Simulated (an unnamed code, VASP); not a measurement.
**Ru2C: VASP beside the unnamed code**

```
Ru C
1.0
     0.00000    2.59951    2.59951
     2.59951    0.00000    2.59951
     2.59951    2.59951    0.00000
Ru C
2 1
Direct
  0.75000 0.75000 0.75000
  0.25000 0.25000 0.25000
  0.00000 0.00000 0.00000
```

Alike in both runs: functional PBE; k mesh 6 × 6 × 6; occupations gaussian, width 0.2 eV; no spin polarisation.

The unnamed code relaxed the structure, and its values are those at the end. VASP's run is a single point on that final structure, the one shown.

|  | VASP | unnamed code |
| --- | --- | --- |
| version | VASP 6.6.1 | unnamed code |
| potentials or method | VASP PAW PBE potentials, release 64 (Ru_pv, C) | scalar-relativistic, plane waves, PAW |
| plane-wave cutoff (eV) | 600 | 420 |
| valence electrons in the cell | 32 | 36 |

The unnamed code gave:

```
gap on the k mesh at the Fermi level (eV) : none
pressure (GPa)                            : -0.2
```

Q: Estimate VASP's values.

A: gap on the k mesh at the Fermi level (eV): none; pressure (GPa): -0.1.

A gap of «none» marks a metal or a gap that the smearing closes. With one functional, cell and mesh, what is left measures potentials, basis and numerics. VASP's potentials hold 32 valence electrons a cell and the unnamed code's 36, so a difference there can come from the potentials and not from the codes.

Run times:

- unnamed code: 8.3 s of wall time on 1 thread of an Intel Xeon Platinum 8259CL (Skylake/Cascade Lake), started by `dft run input.yaml --threads 1 --pin off --max-ram 2560MiB --backend cpu --events-out ev --progress --plain --runs-dir out`.

Each time is that of a single run on a shared host, so it is rough. The unnamed code's time covers its whole relaxation, of 5 steps. The unnamed code was a development build. These times show the scale of the cost.
